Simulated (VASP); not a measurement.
Wanted: the native input for a VASP 6.6.1 run.

| Property | Result |
| --- | --- |
| Task | single point |
| Functional | PBE |
| Potentials or basis | VASP PAW PBE potentials, release 64 (Cd) |
| Cutoff | 520 eV |
| k mesh | 18 × 18 × 18 |
| Occupations | gaussian, width 0.15 eV |
| Spin | no spin polarisation |
| Dipole correction | no |
| Further INCAR settings | ALGO = Normal; EDIFF = 1e-06; NBANDS = 12 |

The structure of Cd lies in POSCAR:

```
Cd
1.0
    0.0000000000      2.4761729214      1.8182537762
    2.4761729214      0.0000000000      1.8182537762
    2.4761729214      2.4761729214      0.0000000000
Cd
1
Direct
    0.0000000000      0.0000000000      0.0000000000
```

One way to write it, as run:

INCAR

```
SYSTEM = Cd
PREC     = Accurate       ! precision mode
ENCUT    = 520            ! plane-wave cutoff, eV
EDIFF    = 1E-6           ! SCF threshold, eV
ISMEAR   = 0              ! smearing method
SIGMA    = 0.15           ! smearing width, eV
LREAL    = .False.        ! projectors in reciprocal space
LASPH    = .True.         ! aspherical terms in the spheres
NELM     = 60             ! most SCF steps
ALGO     = Normal         ! electronic algorithm
ISIF     = 2              ! what is computed and relaxed
LWAVE    = .False.        ! write WAVECAR
LCHARG   = .False.        ! write CHGCAR
GGA      = PE             ! functional
NBANDS   = 12             ! bands
```

KPOINTS

```
Automatic mesh
0
Gamma
  18 18 18
  0 0 0
```

Potentials or basis: VASP PAW PBE potentials, release 64 (Cd).

Run with:

```bash
$ cat potpaw_PBE.64/Cd/POTCAR > POTCAR
$ mpirun -np 1 vasp_std > vasp.out
```

Results of the run:

* Pressure: 2.3 GPa
* Band gap on the k mesh: zero (bands 6 and 7 overlap by 4.00 eV)

Wall time 2.4 min on 1 thread of AMD EPYC 7R13, with other jobs on the host, peak memory 0.24 GiB.
